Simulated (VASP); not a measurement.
# NaLi3S2 in VASP: further runs, part 2 of 2

VASP 6.6.1. Earlier steps stand in the parts before.

## Step 4: Single point, PBE+D3(BJ)

INCAR

```
SYSTEM = NaLi3S2
PREC = Accurate
ENCUT = 520
EDIFF = 1E-6
ISMEAR = -1
SIGMA = 0.05
LREAL = Auto
LASPH = .TRUE.
NELM = 60
ALGO = Normal
ISIF = 2
LWAVE = .FALSE.
LCHARG = .FALSE.
GGA = PE
IVDW = 12
ISYM = 0
NBANDS = 74
```

KPOINTS

```
Automatic mesh
0
Gamma
  1 1 1
  0.25 0.25 0.25
```

POSCAR

```
NaLi3S2
1.0
    7.4298500000      0.0771240000      0.0832730000
    0.0771240000      7.6507920000      0.0452550000
    0.0832730000      0.0452550000      7.3555290000
Li S Na
12 8 4
Direct
    0.0790196558      0.6730639894      0.2931853420
    0.2241356672      0.9152125446      0.5314539045
    0.3820554731     -0.0068734083      0.9172991026
    0.6205090542      0.7201021542      0.4043765073
    0.0916925966      0.3822192023      0.8387290911
    0.2889287864      0.3411192760      0.6107618745
    0.4439025826      0.5806614838      0.6766594306
    0.3323710541      0.3726043085      0.1759176338
    0.5614574571      0.0367043858      0.3531219435
    0.9310979417      0.4082269705      0.4829159629
    0.6569435063      0.2167660608      0.6498916115
    0.0532916093      0.0877291836      0.2998608344
    0.1055011594      0.6266019844      0.6373633670
    0.3305258526      0.8878857380      0.2043182552
    0.5357688524      0.9003283538      0.6469428046
    0.0336605718      0.1680403593      0.6066318706
    0.0209600358      0.4119419608      0.1425968359
    0.4500433084      0.3477483412      0.8783036805
    0.8217409707      0.8909418998      0.1916448958
    0.5622330306      0.4072519853      0.4145643339
    0.8589215719      0.9250229339      0.7645225940
    0.1422712201      0.7183063265      0.9766252972
    0.7073654742      0.5908249559      0.0255286563
    0.7216314462      0.2189269758      0.0986883532
```

Potentials or basis: VASP PAW PBE potentials, release 64 (Li_sv, S, Na_pv).

Launch:

```sh
> cat potpaw_PBE.64/Li_sv/POTCAR potpaw_PBE.64/S/POTCAR potpaw_PBE.64/Na_pv/POTCAR > POTCAR
> mpirun -np 1 vasp_std > vasp.out
```

OUTCAR:

```text
SYSTEM = NaLi3S2
   PREC = Accurate
   ENCUT = 520
   EDIFF = 1E-6
   ISMEAR = -1
   LREAL = Auto
   LASPH = .TRUE.
   NELM = 60
   ISIF = 2
   GGA = PE
   IVDW = 12
   ISYM = 0
 IVDW          = 12

 ion  position               nearest neighbor table
   1  0.079  0.673  0.293-  17 2.35  22 2.39  13 2.56  14 2.58  19 2.63
   2  0.224  0.915  0.531-  16 2.44  15 2.48  12 2.50  13 2.50  14 2.53
   3  0.382  0.993  0.917-  14 2.28  15 2.38
   4  0.621  0.720  0.404-  15 2.34  20 2.44   9 2.48  19 2.51   7 2.60
[... 275 lines left out ...]
  Total      -3.80284    -4.19092     0.35046     2.15204    -2.80138    -0.05412
  in kB     -14.57584   -16.06331     1.34327     8.24852   -10.73739    -0.20744
  external pressure =       -9.77 kB  Pullay stress =        0.00 kB

 VOLUME and BASIS-vectors are now :
 -----------------------------------------------------------------------------
  energy-cutoff  :      520.00
  volume of cell :      418.01
      direct lattice vectors                 reciprocal lattice vectors
     7.429850000  0.077124000  0.083273000     0.134623202 -0.001348107 -0.001515794
     0.077124000  7.650792000  0.045255000    -0.001348107  0.130723679 -0.000789017
     0.083273000  0.045255000  7.355529000    -0.001515794 -0.000789017  0.135974167

 POSITION                                       TOTAL-FORCE (eV/Angst)
 -----------------------------------------------------------------------------------
      0.66343      5.16884      2.19357        -0.131804      0.490736      0.821568
      1.78014      7.04344      3.96921         0.429248     -0.332956      0.137736
      2.99160      7.66918      6.82398         0.409859      0.674919     -0.241410
      4.69950      5.57551      3.05866         0.045054      0.019208     -0.444149
      0.78058      2.96931      6.19423        -0.089161     -0.271927      0.262557
      2.22387      2.65976      4.53197         0.202675     -0.343107     -0.841685
[... 16 lines left out ...]
      5.30331      4.57599      0.27342        -0.264487      0.250708      0.109391
      5.38672      1.73509      0.79590         0.101290      0.047293     -0.081112
 -----------------------------------------------------------------------------------
    total drift:                                0.003876     -0.006810      0.002186

  FREE ENERGIE OF THE ION-ELECTRON SYSTEM (eV)
  ---------------------------------------------------
  free  energy   TOTEN  =       -94.1521130007 eV

  energy  without entropy=      -94.1521130007  energy(sigma->0) =      -94.15211300
```

OSZICAR:

```text
N       E                     dE             d eps       ncg     rms          rms(c)
DAV:   1     0.108838556949E+04    0.10884E+04   -0.48461E+04   148   0.158E+03
DAV:   2     0.947799374046E+02   -0.99361E+03   -0.93579E+03   156   0.432E+02
DAV:   3    -0.676338207386E+02   -0.16241E+03   -0.15961E+03   214   0.155E+02
DAV:   4    -0.886010557278E+02   -0.20967E+02   -0.20788E+02   248   0.534E+01
DAV:   5    -0.933684824062E+02   -0.47674E+01   -0.47605E+01   272   0.172E+01    0.122E+01
DAV:   6    -0.886028041495E+02    0.47657E+01   -0.94253E+00   176   0.991E+00    0.859E+00
DAV:   7    -0.880484063646E+02    0.55440E+00   -0.38596E+00   240   0.570E+00    0.579E+00
DAV:   8    -0.880675544500E+02   -0.19148E-01   -0.86467E-01   224   0.304E+00    0.161E+00
DAV:   9    -0.880609362022E+02    0.66182E-02   -0.13136E-01   192   0.115E+00    0.625E-01
DAV:  10    -0.880697211477E+02   -0.87849E-02   -0.28801E-02   216   0.579E-01    0.481E-01
DAV:  11    -0.880716685271E+02   -0.19474E-02   -0.84251E-03   192   0.335E-01    0.136E-01
DAV:  12    -0.880717792713E+02   -0.11074E-03   -0.11160E-03   248   0.123E-01    0.939E-02
DAV:  13    -0.880718579381E+02   -0.78667E-04   -0.13332E-04   208   0.395E-02    0.396E-02
DAV:  14    -0.880718919202E+02   -0.33982E-04   -0.51382E-05   200   0.229E-02    0.184E-02
DAV:  15    -0.880719034800E+02   -0.11560E-04   -0.17955E-05   208   0.139E-02    0.107E-02
DAV:  16    -0.880719040102E+02   -0.53020E-06   -0.24342E-06   152   0.599E-03
   1 F= -.94152113E+02 E0= -.94152113E+02  d E =-.145724E-10
```

stdout:

```text
POSCAR found type information on POSCAR LiS Na
 POSCAR found :  3 types and      24 ions
 scaLAPACK will be used
 LDA part: xc-table for (Slater+PW92), standard interpolation
 POSCAR, INCAR and KPOINTS ok, starting setup
 FFT: planning ... GRIDC
 FFT: planning ... GRID_SOFT
 FFT: planning ... GRID
 WAVECAR not read
 entering main loop
```

Run time: 41 s. Hardware: 1 thread of Intel Xeon 6975P-C (Granite Rapids), shared host; peak memory 0.41 GiB.

Results:

```
Free energy                : -94.1521 eV
Largest force              : 0.966 eV/Å
Dispersion energy per atom : -0.253 eV
```

Forces on the atoms (eV/Å):
```
Li  -0.132  0.491  0.822
Li   0.429 -0.333  0.138
Li   0.410  0.675 -0.241
Li   0.045  0.019 -0.444
Li  -0.089 -0.272  0.263
Li   0.203 -0.343 -0.842
Li   0.025  0.698 -0.151
Li   0.109 -0.011  0.053
Li  -0.136 -0.158  0.097
Li  -0.374  0.645 -0.596
Li  -0.240  0.004  0.063
Li  -0.097 -0.069 -0.650
S   -0.241  0.212 -0.406
S   -0.359  0.147  0.492
S   -0.302  0.005  0.418
S    0.144 -0.487  0.546
S   -0.065 -0.164  0.424
S    0.545 -0.232  0.648
S    0.210 -0.153 -0.175
S   -0.019 -0.285 -0.481
Na   0.149 -0.654  0.290
Na  -0.052 -0.034 -0.293
Na  -0.264  0.251  0.109
Na   0.101  0.047 -0.081
```

Levels at points of the mesh, in eV from the Fermi level:
```
           k point  band 53  band 54  band 55  band 56  band 57  band 58  band 59  band 60
(0.25, 0.25, 0.25)    -1.77    -1.70    -1.57    -1.30     2.23     2.62     2.77     3.01
```

Caveat: the k points lie up to 0.85 Å⁻¹ apart, too coarse for converged energies, forces and pressures; the cutoff is under 1.25 times the usual one of these potentials, so pressure, stress and relaxed cells hold a basis-set (Pulay) error; the atoms stand as in a frame of molecular dynamics.

## Step 5: Single point, PBE+D3(BJ)

INCAR

```
PREC = Accurate
ENCUT = 520
EDIFF = 1E-6
ISMEAR = -1
SIGMA = 0.05
LREAL = Auto
LASPH = True
NELM = 80
ALGO = Normal
ISIF = 2
LWAVE = False
LCHARG = True
GGA = PE
IVDW = 12
LELF = True
LVHAR = True
ISYM = 0
NBANDS = 74
```

KPOINTS is that of step 4.

POSCAR

```
NaLi3S2
1.0
    7.4298500000      0.0771240000      0.0832730000
    0.0771240000      7.6507920000      0.0452550000
    0.0832730000      0.0452550000      7.3555290000
Li S Na
12 8 4
Direct
    0.0527667078      0.7523178895      0.3180804279
    0.2548713113      0.9388864198      0.5410362458
    0.4240808733      0.0602346530      0.9044610652
    0.5869163884      0.7430750218      0.3511264590
    0.1221471691      0.3689074373      0.8649530894
    0.3017129532      0.3250203043      0.5387238176
    0.4428387383      0.6194364422      0.6386726085
    0.3368824192      0.3193766138      0.1782397162
    0.5703142879      0.0499533985      0.3543259196
    0.9162950709      0.4268880898      0.4593896020
    0.6655986611      0.2238298929      0.6335082332
    0.0559497378      0.1143759845      0.2599727106
    0.1007772281      0.6385484993      0.6390654521
    0.3174817311      0.9412882387      0.2059664702
    0.5389927914      0.9024694943      0.6472728469
    0.0322056527      0.1629003976      0.6036926890
    0.0423125808      0.4302757694      0.1542430700
    0.4710854861      0.3526420874      0.8651583701
    0.8198875521      0.8988797907      0.1615441526
    0.5713378534      0.3887212780      0.3785105601
    0.8750255029      0.8987266600      0.7564201197
    0.1776003760      0.7163190691      0.9714848061
    0.6859468928      0.6095566379      0.0165723850
    0.7506384497      0.2419246217      0.0652038467
```

Potentials or basis: VASP PAW PBE potentials, release 64 (Li_sv, S, Na_pv).

Launch:

```sh
> cat potpaw_PBE.64/Li_sv/POTCAR potpaw_PBE.64/S/POTCAR potpaw_PBE.64/Na_pv/POTCAR > POTCAR
> mpirun -np 1 vasp_std > vasp.out
```

OUTCAR:

```text
PREC = Accurate
   ENCUT = 520
   EDIFF = 1E-6
   ISMEAR = -1
   LREAL = Auto
   LASPH = True
   NELM = 80
   ISIF = 2
   GGA = PE
   IVDW = 12
   ISYM = 0
 IVDW          = 12

 ion  position               nearest neighbor table
   1  0.053  0.752  0.318-  19 2.36  13 2.54  14 2.58
   2  0.255  0.939  0.541-  15 2.28  16 2.40  14 2.50  13 2.67
   3  0.424  0.060  0.904-  18 2.29  15 2.39  14 2.51
   4  0.587  0.743  0.351-   9 2.35  19 2.51  15 2.52   7 2.53
   5  0.122  0.369  0.865-  17 2.25  18 2.59  16 2.61  13 2.64
   6  0.302  0.325  0.539-  20 2.36  16 2.41
   7  0.443  0.619  0.639-  15 2.30   4 2.53  13 2.54  18 2.63
   8  0.337  0.319  0.178-  17 2.34  20 2.38  18 2.50
   9  0.570  0.050  0.354-   4 2.35  14 2.36  15 2.43  19 2.57  11 2.58  20 2.60
  10  0.916  0.427  0.459-  17 2.41  16 2.42  13 2.54  20 2.67
  11  0.666  0.224  0.634-  20 2.36  18 2.42   9 2.58  15 2.65
  12  0.056  0.114  0.260-  14 2.36  17 2.53  19 2.55  16 2.56
  13  0.101  0.639  0.639-   1 2.54   7 2.54  10 2.54  22 2.60   5 2.64   2 2.67  21 2.71
  14  0.317  0.941  0.206-  12 2.36   9 2.36   2 2.50   3 2.51   1 2.58  22 2.69
  15  0.539  0.902  0.647-   2 2.28   7 2.30   3 2.39   9 2.43   4 2.52  21 2.64  11 2.65
  16  0.032  0.163  0.604-   2 2.40   6 2.41  10 2.42  12 2.56  21 2.59   5 2.61
  17  0.042  0.430  0.154-   5 2.25   8 2.34  10 2.41  12 2.53  24 2.72  22 2.75
  18  0.471  0.353  0.865-   3 2.29  11 2.42   8 2.50   5 2.59   7 2.63  24 2.69
  19  0.820  0.899  0.162-   1 2.36   4 2.51  12 2.55   9 2.57  23 2.69  24 2.75
  20  0.571  0.389  0.379-   6 2.36  11 2.36   8 2.38   9 2.60  10 2.67
  21  0.875  0.899  0.756-  16 2.59  15 2.64  13 2.71
  22  0.178  0.716  0.971-  13 2.60  14 2.69  17 2.75
  23  0.686  0.610  0.017-  19 2.69
  24  0.751  0.242  0.065-  18 2.69  17 2.72  19 2.75

IMPORTANT INFORMATION: All symmetrisations will be switched off!
NOSYMM: (Re-)initialisation of all symmetry stuff for point group C_1.

----------------------------------------------------------------------------------------

                                     Primitive cell

  volume of cell :     418.0080

  direct lattice vectors                    reciprocal lattice vectors
     7.429850000  0.077124000  0.083273000     0.134623202 -0.001348107 -0.001515794
     0.077124000  7.650792000  0.045255000    -0.001348107  0.130723679 -0.000789017
[... 135 lines left out ...]
   LRPA    =     F    only Hartree local field effects (RPA)
 non-spin polarized calculation
  energy-cutoff  :      520.00
  volume of cell :      418.01
 maximum number of plane-waves:     11255
 NGX is ok and might be reduce to    56

 number of electron     112.0000034 magnetization

 Free energy of the ion-electron system (eV)
  ---------------------------------------------------
  ext. energy  EPLUGINS =         0.00000000
  ---------------------------------------------------
  free energy    TOTEN  =       -88.81011355 eV

  energy without entropy =      -88.81011355  energy(sigma->0) =      -88.81011355

 E-fermi :   2.4117     XC(G=0):  -8.3030

 val. band max:        1.2060263831   @ k =   0.2500   0.2500   0.2500
 cond. band min:       5.0027571569   @ k =   0.2500   0.2500   0.2500
 fundamental gap:      3.7967307738
 Fermi energy:         2.4116986189

 k-point     1 :       0.2500    0.2500    0.2500
  band No.  band energies     occupation
      1     -43.9412      2.00000
      2     -43.4547      2.00000
      3     -43.4515      2.00000
      4     -43.4095      2.00000
      5     -43.3349      2.00000
      6     -43.2890      2.00000
[... 60 lines left out ...]
     67       7.2574      0.00000
     68       7.4441      0.00000
 [bands above 68 left out]

------------------------ aborting loop because EDIFF is reached ----------------------------------------

 Edisp (eV)   -6.08427

 E8    (eV) :    -2.4834

  FORCE on cell =-STRESS in cart. coord.  units (eV):
  Direction    XX          YY          ZZ          XY          YZ          ZX
  --------------------------------------------------------------------------------------
  -------------------------------------------------------------------------------------
  Total      -4.34167    -6.55609    -2.64902     1.45611     0.29628     0.69595
  in kB     -16.64113   -25.12874   -10.15338     5.58111     1.13561     2.66750
  external pressure =      -17.31 kB  Pullay stress =        0.00 kB

 VOLUME and BASIS-vectors are now :
 -----------------------------------------------------------------------------
  energy-cutoff  :      520.00
  volume of cell :      418.01
      direct lattice vectors                 reciprocal lattice vectors
     7.429850000  0.077124000  0.083273000     0.134623202 -0.001348107 -0.001515794
     0.077124000  7.650792000  0.045255000    -0.001348107  0.130723679 -0.000789017
     0.083273000  0.045255000  7.355529000    -0.001515794 -0.000789017  0.135974167

 POSITION                                       TOTAL-FORCE (eV/Angst)
 -----------------------------------------------------------------------------------
      0.47656      5.77429      2.37809         0.054620     -0.295453      0.267408
      2.01112      7.22737      4.04332        -0.413605     -0.202545     -0.013898
      3.23082      0.53448      6.69083        -0.125265     -0.407233      0.108013
      4.44725      5.74627      2.66522         0.030440      0.014683     -0.044416
      1.00801      2.87100      6.38905         0.124267     -0.121188     -0.866955
      2.31161      2.53431      4.00243        -0.379793      0.193560      0.497436
[... 16 lines left out ...]
      5.14487      4.71724      0.20660         0.059853     -0.032469     -0.142249
      5.60122      1.91176      0.55306         0.129253     -0.218060      0.075966
 -----------------------------------------------------------------------------------
    total drift:                               -0.004191     -0.001104      0.005553

  FREE ENERGIE OF THE ION-ELECTRON SYSTEM (eV)
  ---------------------------------------------------
  free  energy   TOTEN  =       -94.8943867900 eV

  energy  without entropy=      -94.8943867899  energy(sigma->0) =      -94.89438679
```

OSZICAR:

```text
N       E                     dE             d eps       ncg     rms          rms(c)
DAV:   1     0.108798837266E+04    0.10880E+04   -0.48434E+04   148   0.157E+03
DAV:   2     0.955965771383E+02   -0.99239E+03   -0.93319E+03   156   0.431E+02
DAV:   3    -0.682182909797E+02   -0.16381E+03   -0.16119E+03   214   0.155E+02
DAV:   4    -0.889985352595E+02   -0.20780E+02   -0.20597E+02   248   0.535E+01
DAV:   5    -0.936729902027E+02   -0.46745E+01   -0.46669E+01   264   0.171E+01    0.122E+01
DAV:   6    -0.893131811408E+02    0.43598E+01   -0.91633E+00   184   0.102E+01    0.850E+00
DAV:   7    -0.887773722634E+02    0.53581E+00   -0.34003E+00   232   0.581E+00    0.528E+00
DAV:   8    -0.888058950076E+02   -0.28523E-01   -0.78556E-01   216   0.287E+00    0.166E+00
DAV:   9    -0.888007247592E+02    0.51702E-02   -0.10513E-01   216   0.974E-01    0.617E-01
DAV:  10    -0.888074724029E+02   -0.67476E-02   -0.19567E-02   216   0.431E-01    0.401E-01
DAV:  11    -0.888097836326E+02   -0.23112E-02   -0.65232E-03   208   0.270E-01    0.159E-01
DAV:  12    -0.888098945043E+02   -0.11087E-03   -0.82415E-04   232   0.935E-02    0.102E-01
DAV:  13    -0.888100770414E+02   -0.18254E-03   -0.25942E-04   176   0.526E-02    0.431E-02
DAV:  14    -0.888101040044E+02   -0.26963E-04   -0.64076E-05   232   0.244E-02    0.210E-02
DAV:  15    -0.888101113068E+02   -0.73024E-05   -0.13545E-05   176   0.116E-02    0.136E-02
DAV:  16    -0.888101134340E+02   -0.21272E-05   -0.36581E-06   136   0.621E-03    0.518E-03
DAV:  17    -0.888101135517E+02   -0.11768E-06   -0.41652E-07   128   0.315E-03
   1 F= -.94894387E+02 E0= -.94894387E+02  d E =-.101450E-09
```

Wall time 48 s (1 thread of Intel Xeon 6975P-C (Granite Rapids), shared host); peak memory 0.43 GiB.

What came out:

```
Free energy                : -94.8944 eV
Largest force              : 0.884 eV/Å
Dispersion energy per atom : -0.254 eV
```

Forces in eV/Å, atoms in the order of the input:
```
Li   0.055 -0.295  0.267
Li  -0.414 -0.203 -0.014
Li  -0.125 -0.407  0.108
Li   0.030  0.015 -0.044
Li   0.124 -0.121 -0.867
Li  -0.380  0.194  0.497
Li  -0.375 -0.603  0.269
Li   0.234  0.079 -0.444
Li   0.197  0.192 -0.204
Li   0.196  0.058  0.023
Li   0.109 -0.106  0.215
Li  -0.308 -0.090  0.217
S    0.142 -0.143 -0.643
S    0.159  0.062 -0.051
S    0.347  0.149  0.031
S   -0.036  0.459  0.132
S   -0.177 -0.033  0.362
S    0.002  0.487 -0.044
S   -0.217  0.195  0.046
S    0.073  0.452 -0.073
Na   0.009 -0.187  0.119
Na   0.166  0.099  0.164
Na   0.060 -0.032 -0.142
Na   0.129 -0.218  0.076
```

Caveat: the k points lie up to 0.85 Å⁻¹ apart, too coarse for converged energies, forces and pressures; the cutoff is under 1.25 times the usual one of these potentials, so pressure, stress and relaxed cells hold a basis-set (Pulay) error; the atoms stand as in a frame of molecular dynamics.

## Step 6: Overview

```tsv
cell	smearing	largest force (eV/Å)
as given, atomic positions A	fermi-dirac 0.062 eV	1.77
as given, atomic positions B	fermi-dirac 0.05 eV	1.06
as given, atomic positions C	fermi-dirac 0.05 eV	0.97
as given, atomic positions D	fermi-dirac 0.05 eV	0.88
```

Alike in all rows: task single point; level PBE+D3(BJ); potentials or basis VASP PAW PBE potentials, release 64 (Li_sv, S, Na_pv); no spin polarisation; k mesh 1 × 1 × 1, shifted; cutoff (eV) 520.

Caveats: all runs use coarse meshes; the cutoff is under 1.25 times the usual one of these potentials, so pressure, stress and relaxed cells hold a basis-set (Pulay) error; the atoms stand as in a frame of molecular dynamics.

Absolute energies hang on the potentials; compare differences alone.
